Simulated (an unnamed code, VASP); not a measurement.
Two plane-wave programs on Re

The input INCAR:

```
ALGO = Fast
EDIFF = 1E-6
ENCUT = 520
GGA = PE
ISIF = 2
ISMEAR = 0
LASPH = T
LCHARG = F
LREAL = F
LWAVE = F
NBANDS = 14
NELM = 60
PREC = Accurate
SIGMA = 0.15
```

File KPOINTS:

```
k-points
0
Gamma
  18 18 10
```

Contents of POSCAR:

```
Re
1.0
    2.8858171185      0.0000000000      0.0000000000
   -1.4429085592      2.4991909353      0.0000000000
    0.0000000000      0.0000000000      4.4842238099
Re
2
Direct
    0.3333333333      0.6666666667      0.1958100197
    0.6666666667      0.3333333333      0.8041899803
```

Input for the unnamed code:

```yaml
crystal:
  lattice:
    - [2.8858171185, 0.0, 0.0]
    - [-1.4429085592, 2.4991909353, 0.0]
    - [0.0, 0.0, 4.4842238099]
  atoms:
    - { symbol: Re, position: [0.3333333333, 0.6666666667, 0.1958100197] }
    - { symbol: Re, position: [0.6666666667, 0.3333333333, 0.8041899803] }
basis:
  ecutwfc: 420
kpoints:
  mp_grid: { grid: [18, 18, 10] }
hamiltonian:
  xc: pbe
scf:
  occupations: { method: gaussian, width: 0.15 }
output:
  forces: true
  stress: true
  eigenvalues: true
  write_density: true
  write_potential: true
  elf: true
  volumetric_format: npy
```

Change from the starting cell: mode 4 frozen in at -0.243 Å, equal normal strain along x and y +0.0400.

Alike in both runs: task single point; functional PBE; k mesh 18 × 18 × 10; occupations gaussian, width 0.15 eV; no spin polarisation.

```csv
,VASP,unnamed code
version,VASP 6.6.1,unnamed code
potentials or method,"VASP PAW PBE potentials, release 64 (Re)","scalar-relativistic, plane waves, PAW"
plane-wave cutoff (eV),520,420
valence electrons in the cell,14,30
```

|  | VASP | unnamed code | unnamed code less VASP |
| --- | --- | --- | --- |
| gap on the k mesh at the Fermi level (eV) | none | none | - |
| pressure (GPa) | 9.2 | 10.3 | +1.05 |
| traceless stress, the component that is largest in VASP (GPa) | 11.60 | 12.68 | +1.081 |
| rms of the force components (eV/Å) | 3.123 | 3.290 | +0.1672 |

Atom by atom the forces differ by 0.167 eV/Å (rms over components). A gap of «none» marks a metal or a gap that the smearing closes. VASP's potentials hold 14 valence electrons a cell and the unnamed code's 30, so a difference there can come from the potentials and not from the codes.

Spin-orbit coupling is off throughout.

Cost of the runs:

- unnamed code: 13 s of wall time on 1 thread of an Arm Neoverse V1, started by `dft run input.yaml --threads 1 --pin off --max-ram 2048MiB --backend cpu --events-out ev --progress --plain --runs-dir out`.

Each run was timed once on a shared host, so it is rough. A run may also have computed things that aren't shown. The unnamed code was a development build. These times show the scale of the cost.
